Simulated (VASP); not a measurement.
A run of VASP 6.6.1 is set up as follows.

POSCAR

```
SiO2
1.0
    5.1085292086      0.0000000000      0.0000000000
   -2.5542646043      4.4241160706      0.0000000000
    0.0000000000      0.0000000000      8.5735605060
Si O
4 8
Direct
    0.6666666667      0.3333333333      0.9372371573
    0.6666666667      0.3333333333      0.5627628427
    0.3333333333      0.6666666667      0.0627628427
    0.3333333333      0.6666666667      0.4372371573
    0.0000000000      0.4286133103      0.0000000000
    0.4286133103      0.4286133103      0.5000000000
    0.5713866897      0.0000000000      0.5000000000
    0.5713866897      0.5713866897      0.0000000000
    0.0000000000      0.5713866897      0.5000000000
    0.6666666667      0.3333333333      0.7500000000
    0.3333333333      0.6666666667      0.2500000000
    0.4286133103      0.0000000000      0.0000000000
```

INCAR.step1

```
ALGO = Normal
EDIFF = 1E-4
ENCUT = 520
GGA = PE
ISMEAR = 0
LASPH = True
LCHARG = False
LREAL = False
LWAVE = True
NBANDS = 44
NELM = 80
PREC = Accurate
SIGMA = 0.02
```

Contents of INCAR.step2:

```
ALGO = Normal
EDIFF = 1E-7
ENCUT = 520
ISIF = 2
ISMEAR = 0
ISTART = 1
LASPH = True
LCHARG = True
LELF = True
LMIXTAU = True
LREAL = False
LVHAR = True
LWAVE = False
METAGGA = R2SCAN
NBANDS = 44
NELM = 80
PREC = Accurate
SIGMA = 0.02
```

KPOINTS

```
k-points
0
Gamma
  6 6 4
```

Potentials or basis: VASP PAW PBE potentials, release 64 (Si, O).

Launch:

```console
$ cat potpaw_PBE.64/Si/POTCAR potpaw_PBE.64/O/POTCAR > POTCAR
$ cp INCAR.step1 INCAR
$ mpirun -np 1 vasp_std > vasp.out
$ cp INCAR.step2 INCAR
$ mpirun -np 1 vasp_std > vasp.out
```

Task: Predict the band gap on the k mesh.

Result: 6.14 eV (least direct gap 6.17 eV).

Task: What does it give for the largest force?

Result: 0.010 eV/Å.

Task: Predict the pressure.

Result: -0.9 GPa.

Forces in eV/Å, atoms in the order of the input:
```
Si   0.000  0.000 -0.010
Si   0.000  0.000  0.010
Si   0.000  0.000  0.010
Si   0.000  0.000 -0.010
O   -0.003  0.006  0.000
O    0.003  0.006  0.000
O   -0.007  0.000  0.000
O   -0.003 -0.006  0.000
O    0.003 -0.006  0.000
O    0.000  0.000  0.000
O    0.000  0.000  0.000
O    0.007  0.000  0.000
```

Caveat: the PAW data sets were made with another functional, which shifts forces and pressure a little. A k mesh can miss the band edges.

The r2SCAN single point behind this (12 atoms in its input) needed 11 min on one MPI rank of Intel Xeon Platinum 8259CL (Skylake/Cascade Lake). The host was shared with other jobs, which can slow a run.
